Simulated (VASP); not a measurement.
# Ir3O in VASP: relaxation of the atoms with PBE

Aim: the relaxation of the atoms of Ir3O with PBE.

Everything below comes from runs of VASP 6.6.1. Logs are shortened: lines on timing, memory, paths and dates and some standing lists are left out, and cuts for length are marked.

## (1) The cell of the first run

The cell holds a slab with vacuum, 4 atoms: a = 2.737 Å, b = 2.737 Å, c = 19.188 Å, α = 90.00°, β = 90.00°, γ = 90.00°.

## (2) Relaxation of the atoms, PBE

Input file INCAR:

```
ALGO = Normal ; DIPOL = 0.5 0.5 0.348
EDIFF = 1E-6 ; EDIFFG = -0.025
ENCUT = 520 ; GGA = PE
IBRION = 2 ; IDIPOL = 3
ISIF = 2 ; ISMEAR = 0
LASPH = True ; LCHARG = False
LDIPOL = True ; LREAL = False
LWAVE = False ; NELM = 60
NSW = 36 ; PREC = Accurate
SIGMA = 0.1
```

Input file KPOINTS:

```
k-points
0
Gamma
  10 10 1
```

Input file POSCAR:

```
Ir3O
1.0
    2.7367600872      0.0000000000      0.0000000000
    0.0000000000      2.7367600872      0.0000000000
    0.0000000000      0.0000000000     19.1883373425
Ir O
3 1
Selective dynamics
Direct
    0.5000000000      0.5000000000      0.2084599582  F F F
    0.0000000000      0.0000000000      0.3045662601  F F F
    0.5000000000      0.5000000000      0.4006776202  F F F
    0.5000000000      0.8333333333      0.4800423451  F F T
```

Potentials or basis: VASP PAW PBE potentials, release 64 (Ir, O).

Started as:

```console
$ cat potpaw_PBE.64/Ir/POTCAR potpaw_PBE.64/O/POTCAR > POTCAR
$ mpirun -np 1 vasp_std > vasp.out
```

OUTCAR:

```text
EDIFF = 1E-6
   EDIFFG = -0.025
   ENCUT = 520
   GGA = PE
   IBRION = 2
   ISIF = 2
   ISMEAR = 0
   LASPH = True
   LREAL = False
   NELM = 60
   NSW = 36
   PREC = Accurate

 ion  position               nearest neighbor table
   1  0.500  0.500  0.208-   2 2.67   2 2.67   2 2.67   2 2.67
   2  0.000  0.000  0.305-   1 2.67   1 2.67   1 2.67   1 2.67   3 2.67   3 2.67   3 2.67   3 2.67

   3  0.500  0.500  0.401-   4 1.78   4 2.38   2 2.67   2 2.67   2 2.67   2 2.67
   4  0.500  0.833  0.480-   3 1.78   3 2.38

  LATTYP: Found a simple tetragonal cell.
 ALAT       =     2.7367600872
 C/A-ratio  =     7.0113333764

  Lattice vectors:

 A1 = (   2.7367600872,   0.0000000000,   0.0000000000)
 A2 = (   0.0000000000,   2.7367600872,   0.0000000000)
 A3 = (   0.0000000000,   0.0000000000,  19.1883373425)

Analysis of symmetry for initial positions (statically):
=====================================================================
 Subroutine PRICEL returns:
 Original cell was already a primitive cell.

 Routine SETGRP: Setting up the symmetry group for a
 simple tetragonal supercell.

 Subroutine GETGRP returns: Found  2 space group operations
 (whereof  2 operations were pure point group operations)
 out of a pool of 16 trial point group operations.

The static configuration has the point symmetry C_1h.

Analysis of symmetry for dynamics (positions and initial velocities):
=====================================================================
 Subroutine PRICEL returns:
 Original cell was already a primitive cell.

 Routine SETGRP: Setting up the symmetry group for a
 simple tetragonal supercell.

 Subroutine GETGRP returns: Found  2 space group operations
 (whereof  2 operations were pure point group operations)
 out of a pool of 16 trial point group operations.

The dynamic configuration has the point symmetry C_1h.

Analysis of constrained symmetry for selective dynamics:
=====================================================================
 Subroutine PRICEL returns:
 Original cell was already a primitive cell.

 Routine SETGRP: Setting up the symmetry group for a
 simple tetragonal supercell.

 Subroutine GETGRP returns: Found  2 space group operations
 (whereof  2 operations were pure point group operations)
 out of a pool of 16 trial point group operations.

The constrained configuration has the point symmetry C_1h.

 Subroutine INISYM returns: Found  2 space group operations
 (whereof  2 operations are pure point group operations),
 and found     1 'primitive' translations

----------------------------------------------------------------------------------------

                                     Primitive cell

  volume of cell :     143.7179

  direct lattice vectors                    reciprocal lattice vectors
     2.736760087  0.000000000  0.000000000     0.365395566  0.000000000  0.000000000
     0.000000000  2.736760087  0.000000000     0.000000000  0.365395566  0.000000000
     0.000000000  0.000000000 19.188337342     0.000000000  0.000000000  0.052114990

  length of vectors
     2.736760087  2.736760087 19.188337342     0.365395566  0.365395566  0.052114990

  position of ions in fractional coordinates (direct lattice)
     0.500000000  0.500000000  0.208459958
     0.000000000  0.000000000  0.304566260
     0.500000000  0.500000000  0.400677620
     0.500000000  0.833333333  0.480042345

  ion indices of the primitive-cell ions
   primitive index   ion index
                 1           1
                 2           2
                 3           3
                 4           4

----------------------------------------------------------------------------------------

 KPOINTS: k-points

Automatic generation of k-mesh.
 Grid dimensions read from file:
 generate k-points for:   10   10    1

 Generating k-lattice:

  Cartesian coordinates                     Fractional coordinates (reciprocal lattice)
     0.036539557  0.000000000  0.000000000     0.100000000  0.000000000  0.000000000
     0.000000000  0.036539557  0.000000000     0.000000000  0.100000000  0.000000000
     0.000000000  0.000000000  0.052114990     0.000000000  0.000000000  1.000000000

  Length of vectors
     0.036539557  0.036539557  0.052114990

  Shift w.r.t. Gamma in fractional coordinates (k-lattice)
     0.000000000  0.000000000  0.000000000

 Subroutine IBZKPT returns following result:
 ===========================================

 Found     36 irreducible k-points:

 Following reciprocal coordinates:
            Coordinates               Weight
  0.000000  0.000000  0.000000      1.000000
  0.100000  0.000000  0.000000      2.000000
  0.000000  0.100000  0.000000      2.000000
  0.200000  0.000000  0.000000      2.000000
  0.000000  0.200000  0.000000      2.000000
  0.300000  0.000000  0.000000      2.000000
[... 16 lines left out ...]
 -0.200000  0.300000  0.000000      4.000000
  0.400000  0.200000  0.000000      4.000000
 [... further k-points ...]
   k-points           NKPTS =     36   k-points in BZ     NKDIM =     36   number of bands    NBANDS=     20
   number of dos      NEDOS =    301   number of ions     NIONS =      4
   total plane-waves  NPLWV =  57600
   dimension x,y,z NGX =    20 NGY =   20 NGZ =  144
   dimension x,y,z NGXF=    40 NGYF=   40 NGZF=  288
   ions per type =               3   1
   NGX,Y,Z   is equivalent  to a cutoff of  12.15, 12.15, 12.48 a.u.
   NGXF,Y,Z  is equivalent  to a cutoff of  24.30, 24.30, 24.95 a.u.
 SYSTEM =  unknown system
   PREC   = accura    normal or accurate (medium, high low for compatibility)
   ISTART =      0    job   : 0-new  1-cont  2-samecut
   ICHARG =      2    charge: 1-file 2-atom 10-const
   ISPIN  =      1    spin polarized calculation?
   LNONCOLLINEAR =      F non collinear calculations
   LSORBIT =      F    spin-orbit coupling
   LASPH  =      T    aspherical Exc in radial PAW
   ENCUT  =  520.0 eV  38.22 Ry    6.18 a.u.   5.09  5.09 35.68*2*pi/ulx,y,z
   NELM   =     60;   NELMIN=  2; NELMDL= -5     # of ELM steps
   EDIFF  = 0.1E-05   stopping-criterion for ELM
   LREAL  =      F    real-space projection
   EDIFFG = -.3E-01   stopping-criterion for IOM
   NSW    =     36    number of steps for IOM
   IBRION =      2    ionic relax: 0-MD 1-quasi-New 2-CG
   NFREE  =      1    steps in history (QN), initial steepest desc. (CG)
   ISIF   =      2    stress and relaxation
   ISYM   =      2    0-nonsym 1-usesym 2-fastsym
   POTIM  = 0.5000    time-step for ionic-motion
   TEBEG  =    0.0;   TEEND  =   0.0 temperature during run
   PSTRESS=    0.0 pullay stress
   NELECT =      33.0000    total number of electrons
   NUPDOWN=      -1.0000    fix difference up-down
   EMIN   =  10.00;   EMAX   =-10.00  energy-range for DOS
   EFERMI =   0.00;   METHOD = LEGACY
   ISMEAR =     0;   SIGMA  =   0.10  broadening in eV -4-tet -1-fermi 0-gaus
   EFERMI_NEDOS =   21; number of points for ismear=-14 and -15
   IALGO  =     38    algorithm
   IMIX   =      4    mixing-type and parameters
     AMIX     =   0.40;   BMIX     =  1.00
     AMIX_MAG =   1.60;   BMIX_MAG =  1.00
  volume/ion in A,a.u.               =      35.93       242.46
  Fermi-wavevector in a.u.,A,eV,Ry     =   1.002480  1.894413 13.673405  1.004967
  Thomas-Fermi vector in A             =   2.134970
   LORBIT       =      0    0 simple, 1 ext, 2 COOP (PROOUT), +10 PAW based schemes
   GGA     = PE    functional components
   LHFCALC =     F    Hartree Fock is set to
   AEXX    =    0.0000 exact exchange contribution
   IVDW    =     0    specifies the selected vdW correction
   LEPSILON=     F    determine dielectric tensor
   LRPA    =     F    only Hartree local field effects (RPA)
 conjugate gradient relaxation of ions
 non-spin polarized calculation
 Gauss-broadening in eV      SIGMA  =   0.10
  energy-cutoff  :      520.00
  volume of cell :      143.72
 maximum number of plane-waves:      3910
   NGX = 11   NGY = 11   NGZ = 71

 dipolmoment           0.000000      0.000000     -0.048904 electrons x Angstroem

--------------------------------------- Ionic step        1  -------------------------------------------

 number of electron      32.9999996 magnetization

 Free energy of the ion-electron system (eV)
  ---------------------------------------------------
  ext. energy  EPLUGINS =         0.00000000
  ---------------------------------------------------
  free energy    TOTEN  =       -29.55959403 eV

  energy without entropy =      -29.53942947  energy(sigma->0) =      -29.54951175

------------------------ aborting loop because EDIFF is reached ----------------------------------------

  FORCE on cell =-STRESS in cart. coord.  units (eV):
  Direction    XX          YY          ZZ          XY          YZ          ZX
  --------------------------------------------------------------------------------------
  -------------------------------------------------------------------------------------
  Total        1.4335644      0.3297374      4.4090330      0.0000000      4.2867839      0.0000000
  in kB       15.9814792      3.6759364     49.1522198      0.0000000     47.7893773      0.0000000
  external PRESSURE =      22.9365451 kB  Pullay stress =       0.0000000 kB
[... 61 lines left out ...]
  energy  without entropy=      -29.5515031169  energy(sigma->0) =      -29.56198079

--------------------------------------- Ionic step        3  -------------------------------------------

 number of electron      32.9999996 magnetization

 dipolmoment           0.000000      0.000000      0.082542 electrons x Angstroem

 Free energy of the ion-electron system (eV)
  ---------------------------------------------------
  ext. energy  EPLUGINS =         0.00000000
  ---------------------------------------------------
  free energy    TOTEN  =       -29.57547911 eV

  energy without entropy =      -29.55483947  energy(sigma->0) =      -29.56515929

 E-fermi :  -1.0624     XC(G=0):  -5.6760

 val. band max:       -1.0651828411   @ k =   0.4000   0.0000   0.0000
 cond. band min:      -1.0612949893   @ k =   0.0000   0.2000   0.0000
 fundamental gap:      0.0038878518
 Fermi energy:        -1.0624038946

 k-point     1 :       0.0000    0.0000    0.0000
  band No.  band energies     occupation
      1     -19.8910      2.00000
      2     -10.9756      2.00000
      3      -8.8643      2.00000
      4      -8.1392      2.00000
      5      -8.0076      2.00000
      6      -6.7551      2.00000
[... 12 lines left out ...]
     19      -0.3643      0.00000
[... 513 lines left out ...]
      4      -7.1036      2.00000
      5      -6.9137      2.00000
      6      -6.5198      2.00000
[... 12 lines left out ...]
     19       0.1993      0.00000
     20       0.7010      0.00000

 [... further k-points ...]

------------------------ aborting loop because EDIFF is reached ----------------------------------------

 vacuum level on the upper side and lower side of the slab       (xc-potential included)         0.944        -0.996

  FORCE on cell =-STRESS in cart. coord.  units (eV):
  Direction    XX          YY          ZZ          XY          YZ          ZX
  --------------------------------------------------------------------------------------
  -------------------------------------------------------------------------------------
  Total        1.2467549     -0.2569041      2.7865130      0.0000000      3.5959376      0.0000000
  in kB       13.8989140     -2.8639850     31.0642491      0.0000000     40.0877733      0.0000000
  external PRESSURE =      14.0330594 kB  Pullay stress =       0.0000000 kB

 VOLUME and BASIS-vectors are now :
 -----------------------------------------------------------------------------
  energy-cutoff  :      520.00
  volume of cell :      143.72
      direct lattice vectors                 reciprocal lattice vectors
     2.736760087  0.000000000  0.000000000     0.365395566  0.000000000  0.000000000
     0.000000000  2.736760087  0.000000000     0.000000000  0.365395566  0.000000000
     0.000000000  0.000000000 19.188337342     0.000000000  0.000000000  0.052114990
[... 10 lines left out ...]
  FREE ENERGIE OF THE ION-ELECTRON SYSTEM (eV)
  ---------------------------------------------------
  free  energy   TOTEN  =       -29.5754791135 eV

  energy  without entropy=      -29.5548394707  energy(sigma->0) =      -29.56515929

 reached required accuracy - stopping structural energy minimisation

 vacuum level on the upper side and lower side of the slab         6.442         4.448
```

Wall time 4.7 min (1 thread of Intel Xeon 8481C, shared host); peak memory 0.3 GiB.

What came out:

* Free energy: -29.5755 eV
* Energy gained by relaxing: 4.0 meV/atom
* Ionic steps: 3
* Band gap on the k mesh: zero (an odd number of electrons rules out a gap without spin polarisation)

The path:
| step | energy change (eV) | largest force on free atoms (eV/Å) | pressure (GPa) |
| --- | --- | --- | --- |
| 1 | 0.0000 | 0.9909 | 2.29 |
| 2 | -0.0129 | 0.4000 | 1.03 |
| 3 | -0.0159 | 0.0001 | 1.40 |

Final structure:
```
Ir O
1.0
     2.73676    0.00000    0.00000
     0.00000    2.73676    0.00000
     0.00000    0.00000   19.18834
Ir O
3 1
Direct
  0.50000 0.50000 0.20846
  0.00000 0.00000 0.30457
  0.50000 0.50000 0.40068
  0.50000 0.83333 0.48176
```

Caveat: spin-orbit coupling is left out, which moves the levels of the heavy elements.
